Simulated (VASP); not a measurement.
Crystal: MgW.

```
Mg W
1.0
     0.00000    2.55886    2.55886
     2.55886    0.00000    2.55886
     2.55886    2.55886    0.00000
Mg W
1 1
Cartesian
  0.0000 0.0000 0.0000
  2.5589 2.5589 2.5589
```

The cell was generated, and may not be a known phase.

```yaml
Program: VASP 6.6.1
Task: relaxation of cell and atoms
Functional: PBE
Potentials_or_basis: VASP PAW PBE potentials, release 64 (Mg, W_sv)
Cutoff: 600 eV
k_mesh: 7 × 7 × 7
Occupations: gaussian, width 0.2 eV
Spin: no spin polarisation
```

At the start: pressure 13.3 GPa; volume 16.75 Å³/atom.

Problem. How do energy, volume and symmetry change on relaxing?

Solution. Over 3 steps the energy falls by 73.0 meV/atom and the volume is 18.71 Å³/atom (+11.6 %); space group Fm-3m (No. 225, to 0.1 Å) before and after.

Step by step:
```csv
step,energy change (eV),largest force (eV/Å),pressure (GPa),volume (Å³)
1,0.0000,0.0000,13.28,33.51
2,-0.0694,0.0000,-6.85,40.70
3,-0.1461,0.0000,-0.07,37.41
```

Final structure:
```
Mg W
1.0
     0.00000    2.65453    2.65453
     2.65453    0.00000    2.65453
     2.65453    2.65453    0.00000
Mg W
1 1
Direct
  0.00000 0.00000 0.00000
  0.50000 0.50000 0.50000
```

Cost: the PBE cell relaxation behind this (2 atoms in its input) needed 42 s of wall time on one MPI rank of AMD EPYC (Zen 3). The command was `mpirun -np 1 vasp_std > vasp.out`. The host was shared with other jobs, which can slow a run.
